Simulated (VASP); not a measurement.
# NaLi3S2 in VASP: a series of runs, part 2 of 2

VASP 6.6.1.

### Step 5. Single point, PBE+D3(BJ)

The input, INCAR:

```
SYSTEM = NaLi3S2
ALGO     = Normal         ! electronic algorithm
EDIFF    = 1E-7           ! SCF threshold, eV
ENCUT    = 520            ! plane-wave cutoff, eV
GGA      = PE             ! functional
ISIF     = 2              ! what is computed and relaxed
ISMEAR   = -1             ! smearing method
ISYM     = 0            
IVDW     = 12             ! dispersion correction
LASPH    = .True.         ! aspherical terms in the spheres
LCHARG   = .False.        ! write CHGCAR
LREAL    = Auto         
LWAVE    = .False.        ! write WAVECAR
NBANDS   = 74             ! bands
NELM     = 60             ! most SCF steps
PREC     = Accurate       ! precision mode
SIGMA    = 0.062          ! smearing width, eV
```

The input, KPOINTS:

```
Automatic mesh
0
Gamma
  1 1 1
  0.25 0.25 0.25
```

The input, POSCAR:

```
NaLi3S2
1.0
    7.4298500000      0.0771240000      0.0832730000
    0.0771240000      7.6507920000      0.0452550000
    0.0832730000      0.0452550000      7.3555290000
Li S Na
12 8 4
Direct
    0.9536452240      0.6831612544      0.3780445484
    0.2080660182      0.8349416317      0.5984611623
    0.3790543335      0.0512031169      0.0116985211
    0.5567745874      0.7152716130      0.3358078111
    1.0173340887      0.2804112707      0.8670383227
    0.3392590208      0.2767487096      0.5676317258
    0.4399470015      0.5975556998      0.6713326683
    0.2954132588      0.5172581800      0.3217943309
    0.5553706913     -0.0183998313      0.3820102267
    0.9547637033      0.3224553690      0.4352413327
    0.6925718290      0.2947890593      0.7020509045
    0.0330441474      1.0503675794      0.2931969855
    0.0366671778      0.5731525927      0.6472391848
    0.2842156510      0.8552044106      0.2200660530
    0.4746303132      0.8723837279      0.7106654578
    0.9903854673      0.0852835489      0.6272636712
    0.0572125271      0.3821306950      0.1677621578
    0.4468823994      0.3506381854      0.8631271294
    0.8074297934      0.8656489656      0.1391139855
    0.5751619162      0.4290446858      0.4104643085
    0.8138392425      0.8177935035      0.7516841983
    0.1327607401      0.6713888178      0.9624298829
    0.5825938433      0.6246526650      0.0337735065
    0.6744783584      0.2601434139      0.1384682697
```

Started as:

```sh
cat potpaw_PBE.64/Li_sv/POTCAR potpaw_PBE.64/S/POTCAR potpaw_PBE.64/Na_pv/POTCAR > POTCAR
mpirun -np 1 vasp_std > vasp.out
```

It took 49 s on 1 thread of Intel Xeon 6975P-C (Granite Rapids), shared host; peak memory 0.43 GiB.

It converged, with:

- Free energy: -91.7848 eV
- Largest force: 1.422 eV/Å
- Dispersion energy per atom: -0.254 eV

Forces in eV/Å, atoms in the order of the input:
```
Li  -0.088  0.049 -0.949
Li  -0.647  0.502 -0.534
Li   0.056  0.202 -0.996
Li   0.293  0.040  0.428
Li   0.779  0.306 -0.079
Li  -0.417 -0.382  0.662
Li  -0.093 -1.071 -0.085
Li  -0.824  0.140 -0.405
Li   0.001  0.536  0.373
Li  -0.314  0.658  1.066
Li   0.398 -0.291 -0.753
Li   0.075 -0.283 -0.290
S    0.483 -0.832 -0.427
S    0.665 -0.495  1.155
S    0.401  0.765 -0.311
S    0.069  0.508 -0.320
S   -0.296 -0.493 -0.365
S   -0.039 -0.217  0.877
S   -0.680  0.441  1.094
S   -0.241 -0.072  0.412
Na  -0.157  0.382  0.280
Na   0.038  0.008  0.413
Na  -0.123  0.107 -0.621
Na   0.665 -0.506 -0.623
```

Levels at points of the mesh, in eV from the Fermi level:
| k point | band 52 | band 53 | band 54 | band 55 | band 56 | band 57 | band 58 | band 59 | band 60 | band 61 |
| --- | --- | --- | --- | --- | --- | --- | --- | --- | --- | --- |
| (0.25, 0.25, 0.25) | -2.18 | -2.02 | -1.97 | -1.90 | -1.58 | 1.59 | 2.06 | 2.30 | 2.76 | 2.82 |

Caveat: the k points lie up to 0.85 Å⁻¹ apart, too coarse for converged energies, forces and pressures; the atoms stand as in a frame of molecular dynamics.

### Step 6. Single point, PBE+D3(BJ)

The input, INCAR:

```
  ALGO = Normal
  EDIFF = 1E-6
  ENCUT = 520
  GGA = PE
  ISIF = 2
  ISMEAR = -1
  ISYM = 0
  IVDW = 12
  LASPH = True
  LCHARG = False
  LREAL = Auto
  LWAVE = False
  NBANDS = 74
  NELM = 100
  PREC = Accurate
  SIGMA = 0.062
```

KPOINTS is that of step 5.

The input, POSCAR:

```
NaLi3S2
1.0
    7.4298500000      0.0771240000      0.0832730000
    0.0771240000      7.6507920000      0.0452550000
    0.0832730000      0.0452550000      7.3555290000
Li S Na
12 8 4
Direct
    1.0202551485      0.6962158074      0.3564581210
    0.2123718745      0.8573951885      0.5269424861
    0.3761280682      0.0079695604     -0.0377405860
    0.6119642124      0.6970293763      0.4276896794
    1.1455226370      0.3483214750      0.8799813861
    0.3021994770      0.2777143708      0.5933108250
    0.3860692095      0.5781027323      0.6465371586
    0.3149974815      0.4685198335      0.2243805102
    0.5677186823      0.0383884598      0.3194153802
    0.9088170245      0.3921857884      0.4652635741
    0.6460505366      0.1605228925      0.6570707518
    0.0371248426      1.0743036540      0.3014469647
    0.0461130495      0.6142423711      0.6438837356
    0.3193826525      0.8424993039      0.2227598780
    0.4886957958      0.8699970275      0.6631428031
    1.0106987392      0.1131517268      0.6151484689
    0.0525499183      0.3567614901      0.1722060737
    0.4505982018      0.3221855532      0.9038429226
    0.8078679265      0.8483820812      0.2163110067
    0.5336255608      0.4062124537      0.4217140948
    0.8253958912      0.8718565786      0.7744079234
    0.1399128944      0.7009409648      0.9894781123
    0.6286984331      0.6187213318      0.0308705413
    0.7601035134      0.2021082390      0.0805364905
```

Potentials or basis: VASP PAW PBE potentials, release 64 (Li_sv, S, Na_pv).

Started as:

```sh
cat potpaw_PBE.64/Li_sv/POTCAR potpaw_PBE.64/S/POTCAR potpaw_PBE.64/Na_pv/POTCAR > POTCAR
mpirun -np 1 vasp_std > vasp.out
```

It took 44 s on 1 thread of Intel Xeon 6975P-C (Granite Rapids), shared host; peak memory 0.41 GiB.

It converged, with:

```
Free energy                : -93.3734 eV
Largest force              : 1.334 eV/Å
Dispersion energy per atom : -0.254 eV
```

Forces in eV/Å, atoms in the order of the input:
```
Li   0.183 -0.282 -0.578
Li   0.104  0.598  0.550
Li   0.055  0.312 -0.457
Li   0.096  0.366 -0.271
Li  -0.638 -0.237 -0.381
Li  -0.365 -0.542 -0.130
Li  -0.067 -0.015  0.420
Li   0.472 -0.075 -0.094
Li  -0.657 -0.502  0.486
Li  -0.049 -0.332  0.258
Li  -0.078  0.515 -0.021
Li   0.263 -0.301 -0.110
S    0.455 -0.690  0.626
S    0.120  0.056  0.341
S    0.411  0.484  0.704
S    0.040  0.725  0.474
S   -0.886  0.526  0.262
S    0.536 -0.017 -0.217
S   -0.122  0.936 -0.752
S    0.887 -0.989 -0.121
Na   0.224 -0.382  0.088
Na  -0.699 -0.220 -0.623
Na  -0.211 -0.216 -0.068
Na  -0.072  0.280 -0.384
```

Levels at points of the mesh, in eV from the Fermi level:
```
           k point  band 53  band 54  band 55  band 56  band 57  band 58  band 59  band 60
(0.25, 0.25, 0.25)    -1.92    -1.83    -1.63    -1.53     2.00     2.45     2.58     2.89
```

Caveat: the k points lie up to 0.85 Å⁻¹ apart, too coarse for converged energies, forces and pressures; the atoms stand as in a frame of molecular dynamics.

### Step 7. Overview

```csv
cell,smearing,largest force (eV/Å)
"as given, atomic positions A",fermi-dirac 0.112 eV,3.17
"as given, atomic positions B",fermi-dirac 0.112 eV,2.34
"as given, atomic positions C",fermi-dirac 0.112 eV,2.24
"as given, atomic positions D",fermi-dirac 0.062 eV,1.42
"as given, atomic positions E",fermi-dirac 0.062 eV,1.33
```

Alike in all rows: task single point; level PBE+D3(BJ); potentials or basis VASP PAW PBE potentials, release 64 (Li_sv, S, Na_pv); no spin polarisation; k mesh 1 × 1 × 1, shifted; cutoff (eV) 520.

Caveats: all runs use coarse meshes; the atoms stand as in a frame of molecular dynamics.

Absolute energies hang on the potentials; compare differences alone.
